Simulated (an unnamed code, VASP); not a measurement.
**One calculation of Mg5Te2, two programs**

```
CELL_PARAMETERS angstrom
3.03541 1.75250 5.72763
-3.03541 1.75250 5.72763
0.00000 -3.50499 5.72763
ATOMIC_POSITIONS crystal
Mg 0.53210 0.02400 0.53210
Mg 0.02400 0.53210 0.53210
Mg 0.53210 0.53210 0.02400
Mg 0.52754 0.52754 0.52754
Mg 0.85361 0.85361 0.85361
Te 0.22502 0.22502 0.22502
Te 0.01800 0.01800 0.01800
```

Alike in both runs: functional PBE; k mesh 6 × 6 × 6; occupations gaussian, width 0.1 eV; no spin polarisation.

The unnamed code relaxed the structure, and its values are those at the end. VASP's run is a single point on that final structure, the one shown.

```csv
,VASP,unnamed code
version,VASP 6.6.1,unnamed code
potentials or method,"VASP PAW PBE potentials, release 64 (Mg, Te)","scalar-relativistic, plane waves, PAW"
plane-wave cutoff (eV),520,420
valence electrons in the cell,22,82
```

```csv
,VASP,unnamed code,unnamed code less VASP
gap on the k mesh at the Fermi level (eV),none,none,-
pressure (GPa),-0.1,0.0,+0.07
rms of the force components (eV/Å),0.004,0.002,-0.0017
```

A gap of «none» marks a metal or a gap that the smearing closes. VASP's potentials hold 22 valence electrons a cell and the unnamed code's 82, so a difference there can come from the potentials and not from the codes.

Spin-orbit coupling is off throughout.

How long it took:

- unnamed code: 119 s of wall time on 1 thread of an Intel Xeon at 2.7 GHz, started by `dft run input.yaml --threads 1 --pin off --max-ram 2560MiB --backend cpu --events-out ev --progress --plain --runs-dir out`.

Each run was timed once on a shared host, so it is rough. The unnamed code's time covers its whole relaxation, of 5 steps. The unnamed code was a development build.
